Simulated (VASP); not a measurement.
# Fe (Im-3m) in VASP: a series of runs

Fe is run at these levels: revPBE; tasks: single point, relaxation of cell and atoms.

Program: VASP 6.6.1. These are calculated values, not measurements. Logs are shortened: lines on timing, memory, paths and dates and some standing lists are left out, and cuts for length are marked.

### Step 1. The cell of the first run

The structure is cubic, space group Im-3m (No. 229). Conventional cell: a = 2.853 Å, b = 2.853 Å, c = 2.853 Å, α = 90.00°, β = 90.00°, γ = 90.00°. Within 3.3 Å of Fe (site symmetry m-3m) lie 14 Fe at 2.47 to 2.85 Å.

### Step 2. Single point, revPBE, collinear spin, ferromagnetic start

The input, INCAR:

```
SYSTEM = Fe
PREC = Accurate
ENCUT = 600
EDIFF = 1E-6
ISMEAR = -1
SIGMA = 0.02
LREAL = .FALSE.
LASPH = .TRUE.
NELM = 200
ALGO = Normal
ISIF = 2
LWAVE = .FALSE.
LCHARG = .FALSE.
ISPIN = 2
MAGMOM = 3.5
LORBIT = 11
LMAXMIX = 4
GGA = RE
NBANDS = 14
GGA_COMPAT = .FALSE.
```

The input, KPOINTS:

```
Automatic mesh
0
Gamma
  13 13 13
  0.5 0.5 0.5
```

The input, POSCAR:

```
Fe
1.0
   -1.4263187698      1.4263187698      1.4263187698
    1.4263187698     -1.4263187698      1.4263187698
    1.4263187698      1.4263187698     -1.4263187698
Fe
1
Direct
    0.0000000000      0.0000000000      0.0000000000
```

Potentials or basis: VASP PAW PBE potentials, release 64 (Fe).

Launch:

```bash
> cat potpaw_PBE.64/Fe/POTCAR > POTCAR
> mpirun -np 1 vasp_std > vasp.out
```

OUTCAR:

```text
SYSTEM = Fe
   PREC = Accurate
   ENCUT = 600
   EDIFF = 1E-6
   ISMEAR = -1
   LREAL = .FALSE.
   LASPH = .TRUE.
   NELM = 200
   ISIF = 2
   ISPIN = 2
   LORBIT = 11
   GGA = RE

 ion  position               nearest neighbor table
   1  0.000  0.000  0.000-

  LATTYP: Found a body centered cubic cell.
 ALAT       =     2.8526375396

  Lattice vectors:

 A1 = (  -1.4263187698,   1.4263187698,   1.4263187698)
 A2 = (   1.4263187698,  -1.4263187698,   1.4263187698)
 A3 = (   1.4263187698,   1.4263187698,  -1.4263187698)

Analysis of symmetry for initial positions (statically):
=====================================================================
 Subroutine PRICEL returns:
 Original cell was already a primitive cell.

 Routine SETGRP: Setting up the symmetry group for a
 body centered cubic supercell.

 Subroutine GETGRP returns: Found 48 space group operations
 (whereof 48 operations were pure point group operations)
 out of a pool of 48 trial point group operations.

The static configuration has the point symmetry O_h .

Analysis of symmetry for dynamics (positions and initial velocities):
=====================================================================
 Subroutine PRICEL returns:
 Original cell was already a primitive cell.

 Routine SETGRP: Setting up the symmetry group for a
 body centered cubic supercell.

 Subroutine GETGRP returns: Found 48 space group operations
 (whereof 48 operations were pure point group operations)
 out of a pool of 48 trial point group operations.

The dynamic configuration has the point symmetry O_h .

Analysis of structural, dynamic, and magnetic symmetry:
=====================================================================
 Subroutine PRICEL returns:
 Original cell was already a primitive cell.

 Routine SETGRP: Setting up the symmetry group for a
 body centered cubic supercell.

 Subroutine GETGRP returns: Found 48 space group operations
 (whereof 48 operations were pure point group operations)
 out of a pool of 48 trial point group operations.

The overall configuration has the point symmetry O_h .

 Subroutine INISYM returns: Found 48 space group operations
 (whereof 48 operations are pure point group operations),
 and found     1 'primitive' translations

----------------------------------------------------------------------------------------

                                     Primitive cell

  volume of cell :      11.6067

  direct lattice vectors                    reciprocal lattice vectors
    -1.426318770  1.426318770  1.426318770     0.000000000  0.350552773  0.350552773
     1.426318770 -1.426318770  1.426318770     0.350552773  0.000000000  0.350552773
     1.426318770  1.426318770 -1.426318770     0.350552773  0.350552773  0.000000000
[... 124 lines left out ...]
  ---------------------------------------------------
  free energy    TOTEN  =        -7.86086620 eV

  energy without entropy =       -7.85942990  energy(sigma->0) =       -7.86014805

 E-fermi :   5.6763     XC(G=0): -12.9290

 val. band max:        5.6568006979   @ k =  -0.4231   0.4231   0.2692
 cond. band min:       5.6857940187   @ k =  -0.4231   0.5000   0.3462
 fundamental gap:      0.0289933209
 Fermi energy:         5.6763177240

 spin component 1

 k-point     1 :       0.0385    0.0385    0.0385
  band No.  band energies     occupation
      1      -2.2235      1.00000
      2       3.3421      1.00000
      3       3.3421      1.00000
      4       3.6355      1.00000
      5       4.5369      1.00000
      6       4.5369      1.00000
      7      28.8266      0.00000
      8      28.8266      0.00000
      9      30.8392      0.00000
     10      33.5068      0.00000
     11      35.5598      0.00000
     12      35.5598      0.00000
     13      37.1249      0.00000
     14      37.1249      0.00000
[... 379 lines left out ...]
      3       3.2068      1.00000
      4       4.3565      1.00000
      5       4.8728      1.00000
      6       5.3455      1.00000
      7      18.8817      0.00000
      8      23.5453      0.00000
      9      27.2737      0.00000
     10      30.2933      0.00000
     11      33.9549      0.00000
     12      35.8083      0.00000
     13      43.3572      0.00000
     14      44.4577      0.00000

 [... further k-points ...]

 spin component 2

 k-point     1 :       0.0385    0.0385    0.0385
  band No.  band energies     occupation
      1      -2.1033      1.00000
      2       5.3140      1.00000
      3       5.3141      1.00000
      4       5.6458      0.82151
      5       7.3719      0.00000
      6       7.3721      0.00000
      7      28.7656      0.00000
      8      28.7656      0.00000
      9      30.5014      0.00000
     10      34.3636      0.00000
     11      35.8208      0.00000
     12      35.8208      0.00000
     13      37.7475      0.00000
     14      37.7475      0.00000
[... 379 lines left out ...]
      3       4.8978      1.00000
      4       6.8734      0.00000
      5       7.3554      0.00000
      6       7.7858      0.00000
      7      19.6323      0.00000
      8      23.9383      0.00000
      9      27.6622      0.00000
     10      30.6412      0.00000
     11      34.3191      0.00000
     12      36.1726      0.00000
     13      43.5033      0.00000
     14      44.8606      0.00000

 [... further k-points ...]

------------------------ aborting loop because EDIFF is reached ----------------------------------------

  FORCE on cell =-STRESS in cart. coord.  units (eV):
  Direction    XX          YY          ZZ          XY          YZ          ZX
  --------------------------------------------------------------------------------------
  -------------------------------------------------------------------------------------
  Total        0.0113076      0.0113076      0.0113076     -0.0000000      0.0000000      0.0000000
  in kB        1.5608917      1.5608917      1.5608917     -0.0000000      0.0000000      0.0000000
  external PRESSURE =       1.5608917 kB  Pullay stress =       0.0000000 kB

 VOLUME and BASIS-vectors are now :
 -----------------------------------------------------------------------------
  energy-cutoff  :      600.00
  volume of cell :       11.61
      direct lattice vectors                 reciprocal lattice vectors
    -1.426318770  1.426318770  1.426318770     0.000000000  0.350552773  0.350552773
     1.426318770 -1.426318770  1.426318770     0.350552773  0.000000000  0.350552773
     1.426318770  1.426318770 -1.426318770     0.350552773  0.350552773  0.000000000

 POSITION                                       TOTAL-FORCE (eV/Angst)
 -----------------------------------------------------------------------------------
      0.00000      0.00000      0.00000        -0.000000     -0.000000     -0.000000
 -----------------------------------------------------------------------------------
    total drift:                                0.000000     -0.000000      0.000000

  FREE ENERGIE OF THE ION-ELECTRON SYSTEM (eV)
  ---------------------------------------------------
  free  energy   TOTEN  =        -7.8608662006 eV

  energy  without entropy=       -7.8594298969  energy(sigma->0) =       -7.86014805

 total charge

# of ion       s       p       d       tot
------------------------------------------
    1        0.477   0.522   6.221   7.221

 magnetization (x)

# of ion       s       p       d       tot
------------------------------------------
    1       -0.015  -0.061   2.312   2.236
```

OSZICAR:

```text
N       E                     dE             d eps       ncg     rms          rms(c)
DAV:   1     0.256092130916E+02    0.25609E+02   -0.41391E+03  5094   0.784E+02
DAV:   2    -0.736057636243E+01   -0.32970E+02   -0.29996E+02  5070   0.138E+02
DAV:   3    -0.845785921827E+01   -0.10973E+01   -0.10888E+01  5712   0.258E+01
DAV:   4    -0.846156981967E+01   -0.37106E-02   -0.37103E-02  5418   0.137E+00
DAV:   5    -0.846158780901E+01   -0.17989E-04   -0.17989E-04  5724   0.975E-02    0.115E+01
DAV:   6    -0.791291186530E+01    0.54868E+00   -0.93548E+00  5892   0.352E+01    0.557E+00
DAV:   7    -0.787440842977E+01    0.38503E-01   -0.53768E-01  5832   0.814E+00    0.321E+00
DAV:   8    -0.786700865677E+01    0.73998E-02   -0.78867E-03  5682   0.538E-01    0.142E+00
DAV:   9    -0.786077513288E+01    0.62335E-02   -0.83745E-03  6238   0.470E-01    0.262E-01
DAV:  10    -0.786087478914E+01   -0.99656E-04   -0.15214E-03  5652   0.395E-01    0.974E-02
DAV:  11    -0.786086745711E+01    0.73320E-05   -0.21480E-04  5700   0.137E-01    0.364E-02
DAV:  12    -0.786086572632E+01    0.17308E-05   -0.27661E-06  5418   0.166E-02    0.156E-02
DAV:  13    -0.786086620056E+01   -0.47424E-06   -0.52529E-06  4872   0.169E-02
   1 F= -.78608662E+01 E0= -.78601480E+01  d E =-.143630E-02  mag=     2.2311
```

Run time: 25 s. Hardware: 1 thread of Intel Xeon 8481C, shared host; peak memory 0.15 GiB.

What came out:

```
Free energy                                           : -7.8609 eV
Pressure                                              : 0.2 GPa
Net moment                                            : 2.23 μB per cell
Site moments                                          : Fe +2.24 μB
Valence electrons inside the program's atomic spheres : Fe 7.22
```

Caveat: the PAW data sets were made with another functional, which shifts forces and pressure a little.

### Step 3. Single point, revPBE, collinear spin, ferromagnetic start

This run uses another cell than the first one, of 10.29 Å³/atom.

The input, INCAR:

```
SYSTEM = Fe
ALGO = Normal
EDIFF = 1E-6
ENCUT = 600
GGA = RE
GGA_COMPAT = .False.
ISIF = 2
ISMEAR = -1
ISPIN = 2
LASPH = .True.
LCHARG = .False.
LMAXMIX = 4
LORBIT = 11
LREAL = .False.
LWAVE = .False.
MAGMOM = 3.5
NBANDS = 14
NELM = 200
PREC = Accurate
SIGMA = 0.02
```

KPOINTS is that of step 2.

The input, POSCAR:

```
Fe
1.0
   -1.3699968907      1.3699968907      1.3699968907
    1.3699968907     -1.3699968907      1.3699968907
    1.3699968907      1.3699968907     -1.3699968907
Fe
1
Direct
    0.0000000000      0.0000000000      0.0000000000
```

Potentials or basis: VASP PAW PBE potentials, release 64 (Fe).

Launch:

```bash
> cat potpaw_PBE.64/Fe/POTCAR > POTCAR
> mpirun -np 1 vasp_std > vasp.out
```

It took 16 s on 1 thread of Intel Xeon 8481C, shared host; peak memory 0.15 GiB.

The run converged. Its results:

```yaml
Free_energy: -7.7498 eV
Pressure: 29.1 GPa
Net_moment: 2.09 μB per cell
Site_moments: Fe +2.06 μB
Valence_electrons_inside_the_program's_atomic_spheres: Fe 7.49
```

Levels at points of the mesh, in eV from the Fermi level:
Spin up:
```
           k point  band 1  band 2  band 3  band 4  band 5  band 6  band 7  band 8  band 9  band 10
(0.50, 0.50, 0.50)   -5.54   -5.54    0.23    0.23    0.23   10.63   10.63   10.63   16.65    16.65
```
Spin down:
```csv
k point,band 1,band 2,band 3,band 4,band 5,band 6
"(0.50, 0.50, 0.50)",-3.78,-3.78,2.33,2.34,2.34,10.90
```

Caveat: the cell stands under pressure; the PAW data sets were made with another functional, which shifts forces and pressure a little.

### Step 4. Relaxation of cell and atoms, revPBE, collinear spin, ferromagnetic start, target pressure 10 GPa, at which the enthalpy is minimised

This run uses another cell than the first one, of 12.02 Å³/atom.

The input, INCAR:

```
  ALGO = Normal
  EDIFF = 1E-7
  EDIFFG = -0.01
  ENCUT = 600
  GGA = RE
  GGA_COMPAT = False
  IBRION = 2
  ISIF = 3
  ISMEAR = -1
  ISPIN = 2
  LASPH = True
  LCHARG = False
  LMAXMIX = 4
  LORBIT = 11
  LREAL = False
  LWAVE = False
  MAGMOM = 3.5
  NELM = 200
  NELMIN = 4
  NSW = 80
  PREC = Accurate
  PSTRESS = 100.0
  SIGMA = 0.02
```

KPOINTS is that of step 3.

The input, POSCAR:

```
Fe
1.0
   -1.4430000000      1.4430000000      1.4430000000
    1.4430000000     -1.4430000000      1.4430000000
    1.4430000000      1.4430000000     -1.4430000000
Fe
1
Direct
    0.0000000000      0.0000000000      0.0000000000
```

Launch:

```bash
> cat potpaw_PBE.64/Fe/POTCAR > POTCAR
> mpirun -np 1 vasp_std > vasp.out
```

Wall time 1.7 min (1 thread of Intel Xeon 8481C, shared host); peak memory 0.15 GiB.

Results (log left out):

```yaml
Free_energy: -7.8459 eV
Relaxed_volume: 11.08 Å³/atom
Relaxed_cell: a = 2.432 Å, b = 2.432 Å, c = 2.432 Å, α = 109.47°, β = 109.47°, γ = 109.47°
Space_group_after_relaxing_to_0.1_Å: Im-3m (No. 229)
Energy_change_on_relaxing_the_run_minimises_the_enthalpy: +7.0 meV/atom
Ionic_steps: 4
Pressure_after_relaxing: 10.0 GPa
Net_moment: 2.20 μB per cell
Site_moments: Fe +2.19 μB
Valence_electrons_inside_the_program's_atomic_spheres: Fe 7.32
```

The path:
```
step  energy change (eV)  largest force (eV/Å)  pressure (GPa)  volume (Å³)
   1              0.0000                0.0000           -5.95        12.02
   2              0.1495                0.0000           36.11        10.05
   3              0.0059                0.0000            9.63        11.09
   4              0.0070                0.0000            9.98        11.08
```

Final structure:
```cif
data_structure
_symmetry_space_group_name_H-M 'P 1'
_symmetry_Int_Tables_number 1
_cell_length_a 2.4322
_cell_length_b 2.4322
_cell_length_c 2.4322
_cell_angle_alpha 109.471
_cell_angle_beta 109.471
_cell_angle_gamma 109.471
_cell_volume 11.08
loop_
_atom_site_label
_atom_site_type_symbol
_atom_site_fract_x
_atom_site_fract_y
_atom_site_fract_z
_atom_site_occupancy
Fe1 Fe 0.00000 0.00000 0.00000 1
```

Levels at points of the mesh, in eV from the Fermi level:
Spin up:
```tsv
k point	band 1	band 2	band 3	band 4	band 5	band 6	band 7	band 8	band 9	band 10
(0.50, 0.50, 0.50)	-5.04	-5.04	0.10	0.10	0.10	10.11	10.11	10.11	15.86	15.86
```
Spin down:
| k point | band 1 | band 2 | band 3 | band 4 | band 5 | band 6 | band 7 | band 8 |
| --- | --- | --- | --- | --- | --- | --- | --- | --- |
| (0.50, 0.50, 0.50) | -3.19 | -3.19 | 2.34 | 2.34 | 2.34 | 10.37 | 10.37 | 10.37 |

Caveat: the cell is relaxed towards a set pressure, so the run minimises the enthalpy, not the energy; the PAW data sets were made with another functional, which shifts forces and pressure a little.

### Step 5. Overview

```csv
task,cell,gap on the mesh (eV),pressure (GPa),moment (μB)
single point,"a = 2.470 Å, angles 109.5°, 1 atom",none,0.2,2.23
single point,"a = 2.373 Å, angles 109.5°, 1 atom",none,29.1,2.09
relaxation of cell and atoms,"relaxed to 10 GPa from a = 2.499 Å, angles 109.5°, 1 atom",none,10.0,2.20
```

Alike in all rows: level revPBE; potentials or basis VASP PAW PBE potentials, release 64 (Fe); spin collinear, ferromagnetic start; k mesh 13 × 13 × 13, shifted; cutoff (eV) 600; smearing fermi-dirac 0.02 eV.

Caveats: the PAW data sets were made with another functional, which shifts forces and pressure a little; the cell stands under pressure (at least some runs); the cell is relaxed towards a set pressure, so the run minimises the enthalpy, not the energy (at least some runs).

Absolute energies hang on the potentials; compare differences alone.

The gap in the log of VASP goes by the Fermi energy; the results here count the filled bands.